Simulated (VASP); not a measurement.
Set up this calculation in VASP 6.6.1, as the native input.

```
Task                   : single point
Functional             : PBEsol
Potentials or basis    : VASP PAW PBE potentials, release 64 (Nb_sv, As)
Cutoff                 : 520 eV
k mesh                 : 11 × 11 × 11
Occupations            : fermi-dirac, width 0.05 eV
Spin                   : no spin polarisation
Dipole correction      : no
Further INCAR settings : ALGO = Normal; EDIFF = 1e-06; NBANDS = 26
```

The structure of NbAs lies in POSCAR:

```
NbAs
1.0
   -1.7485611571      1.7485611571      5.9168509183
    1.7485611571     -1.7485611571      5.9168509183
    1.7485611571      1.7485611571     -5.9168509183
Nb As
2 2
Direct
    0.5000000000      0.0000000000      0.5000000000
    0.7500000000      0.7500000000      0.0000000000
    0.9160000000      0.4160000000      0.5000000000
    0.1660000000      0.1660000000      0.0000000000
```

One way to write it, as run:

INCAR

```
SYSTEM = NbAs
PREC = Accurate
ENCUT = 520
EDIFF = 1E-6
ISMEAR = -1
SIGMA = 0.05
LREAL = .False.
LASPH = .True.
NELM = 60
ALGO = Normal
ISIF = 2
LWAVE = .False.
LCHARG = .True.
GGA = PS
LELF = .True.
LVHAR = .True.
NBANDS = 26
```

KPOINTS

```
regular mesh
0
Gamma
  11 11 11
  0 0 0
```

Potentials or basis: VASP PAW PBE potentials, release 64 (Nb_sv, As).

Command:

```bash
$ cat potpaw_PBE.64/Nb_sv/POTCAR potpaw_PBE.64/As/POTCAR > POTCAR
$ mpirun -np 1 vasp_std > vasp.out
```

Results of the run:

```yaml
Pressure: -8.3 GPa
Largest_force: 0.243 eV/Å
Band_gap_on_the_k_mesh: 0.02 eV (least direct gap 0.05 eV)
```

Caveat: the cell stands under tension; the smearing spreads over this small gap; the PAW data sets were made with another functional, which shifts forces and pressure a little.

It took 3.3 min on 1 thread of Intel(R) Xeon(R) 6975P-C (Granite Rapids) (shared host), peak memory 0.46 GiB.
